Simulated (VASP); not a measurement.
Wanted: the native input for a VASP 6.6.1 run.

```
Task                   : single point
Functional             : PBE
Potentials or basis    : VASP PAW PBE potentials, release 64 (Cu, O)
Cutoff                 : 520 eV
k mesh                 : 12 × 12 × 8
Occupations            : gaussian, width 0.05 eV
Spin                   : no spin polarisation
Dipole correction      : no
Further INCAR settings : ALGO = Normal; EDIFF = 1e-06; NBANDS = 25
```

The structure of CuO lies in POSCAR:

```
CuO
1.0
    2.0404304896     -2.0438269772      0.1599893654
    2.0404304896      2.0438269772      0.1599893654
   -0.4019399027      0.0000000000      5.1233722771
Cu O
2 2
Direct
    0.0000000000      0.5000000000      0.0000000000
    0.5000000000      0.0000000000      0.5000000000
    0.5000120546      0.4999879454      0.2500000000
    0.4999879454      0.5000120546      0.7500000000
```

The input as run:

INCAR

```
  PREC = Accurate
  ENCUT = 520
  EDIFF = 1E-6
  ISMEAR = 0
  SIGMA = 0.05
  LREAL = F
  LASPH = T
  NELM = 60
  ALGO = Normal
  ISIF = 2
  LWAVE = F
  LCHARG = F
  GGA = PE
  NBANDS = 25
```

KPOINTS

```
regular mesh
0
Gamma
  12 12 8
```

Potentials or basis: VASP PAW PBE potentials, release 64 (Cu, O).

Run with:

```console
$ cat potpaw_PBE.64/Cu/POTCAR potpaw_PBE.64/O/POTCAR > POTCAR
$ mpirun -np 1 vasp_std > vasp.out
```

It gave:

```json
{
  "Pressure": "6.8 GPa",
  "Band gap on the k mesh": "zero (bands 17 and 18 overlap by 1.17 eV)"
}
```

Caveat: the cell stands under pressure; semilocal functionals often make such compounds metallic where correlation or magnetic order opens a gap, which also shifts bond lengths.

It took 2 min on 1 thread of Intel(R) Xeon(R) 6975P-C (Granite Rapids), on a shared host, peak memory 0.38 GiB.
